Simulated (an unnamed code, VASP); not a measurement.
# Ti: VASP beside the unnamed code

POSCAR

```
Ti
1.0
    0.0000000000      2.0300000000      2.0300000000
    2.0300000000      0.0000000000      2.0300000000
    2.0300000000      2.0300000000      0.0000000000
Ti
1
Direct
    0.0000000000      0.0000000000      0.0000000000
```

INCAR.step1

```
SYSTEM = Ti
PREC = Accurate
ENCUT = 550
ISMEAR = -1
SIGMA = 0.05
LREAL = .False.
LASPH = .True.
NELM = 120
GGA = PE
ALGO = Normal
EDIFF = 1E-5
LWAVE = .True.
LCHARG = .False.
GGA_COMPAT = .False.
IBRION = 2
ISIF = 3
EDIFFG = -0.005
NELMIN = 4
NSW = 100
```

Contents of INCAR.step2:

```
SYSTEM = Ti
PREC = Accurate
ENCUT = 550
EDIFF = 1E-7
ISMEAR = -1
SIGMA = 0.05
LREAL = .False.
LASPH = .True.
NELM = 120
ALGO = Normal
ISIF = 3
LWAVE = .False.
LCHARG = .False.
METAGGA = R2SCAN
LMIXTAU = .True.
IVDW = 13
VDW_S6 = 1.0
VDW_S8 = 0.6018749
VDW_A1 = 0.51559235
VDW_A2 = 5.77342911
IBRION = 2
NSW = 60
EDIFFG = -0.03
ISTART = 1
GGA_COMPAT = .False.
NELMIN = 4
```

File KPOINTS:

```
regular mesh
0
Gamma
  15 15 15
  0 0 0
```

Input for the unnamed code:

```yaml
crystal:
  lattice:
    bravais: fcc
    a: 4.06
  space_group: 225
  atoms:
    - { symbol: Ti, position: [0.0, 0.0, 0.0] }
  reduce_to_primitive: true
kpoints:
  mp_grid:
    grid: [15, 15, 15]
hamiltonian:
  xc: r2scan
  dispersion: d4
scf:
  occupations:
    method: fermi_dirac
    width: 0.05
relax:
  f_tol: 0.03
  max_steps: 40
  cell: {}
```

Alike in both runs: task relaxation of cell and atoms; functional r2SCAN; dispersion D4; k mesh 15 × 15 × 15; occupations fermi-dirac, width 0.05 eV; no spin polarisation.

|  | VASP | unnamed code |
| --- | --- | --- |
| version | VASP 6.6.1 | unnamed code |
| potentials or method | VASP PAW PBE potentials, release 64 (Ti_sv), cutoff 550 eV | plane waves, PAW |
| valence electrons in the cell | 12 | 12 |

```tsv
	VASP	unnamed code	unnamed code less VASP
relaxed volume (Å³/atom)	17.33	17.26	-0.072
relaxed length of the cell vector where the two differ most in proportion (Å)	2.905	2.901	-0.0040
```

VASP's potentials were made for PBE, not for r2SCAN.
